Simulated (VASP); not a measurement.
Here is a VASP 6.6.1 calculation.

File INCAR:

```
ALGO = Normal
EDIFF = 1E-6
ENCUT = 600
GGA = PE
GGA_COMPAT = F
ISIF = 2
ISMEAR = 0
LASPH = T
LCHARG = F
LMAXMIX = 6
LREAL = F
LWAVE = F
NBANDS = 38
NELM = 200
PREC = Accurate
SIGMA = 0.15
```

Contents of KPOINTS:

```
k-points
0
Gamma
  3 3 3
```

The input POSCAR:

```
La2ZrO4
1.0
    7.5592451497      0.0000000000      0.0000000000
   -3.7796225749      6.5464983331      0.0000000000
    0.0000000000      0.0000000000      3.9869939096
La Zr O
2 1 4
Direct
    0.3333333333      0.6666666667      0.5000000000
    0.6666666667      0.3333333333      0.5000000000
    0.0000000000      0.0000000000      0.0000000000
    0.5000000000      0.0000000000      0.5000000000
    0.0000000000      0.5000000000      0.5000000000
    0.5000000000      0.5000000000      0.5000000000
    0.0000000000      0.0000000000      0.5000000000
```

Potentials or basis: VASP PAW PBE potentials, release 64 (La, Zr_sv, O).

Run with:

```bash
$ cat potpaw_PBE.64/La/POTCAR potpaw_PBE.64/Zr_sv/POTCAR potpaw_PBE.64/O/POTCAR > POTCAR
$ mpirun -np 1 vasp_std > vasp.out
```

**Question.** What does it give for the band gap on the k mesh?

**Answer.** Zero (bands 29 and 30 overlap by 0.18 eV).

**Question.** What does it give for the pressure?

**Answer.** 0.1 GPa.

Caveat: the k points lie up to 0.53 Å⁻¹ apart; spin-orbit coupling is left out, which moves the levels of the heavy elements.

Run time: the PBE single point behind this (7 atoms in its input) took 1.9 min of wall time on one MPI rank of Intel Xeon 8481C. The host was shared with other jobs.
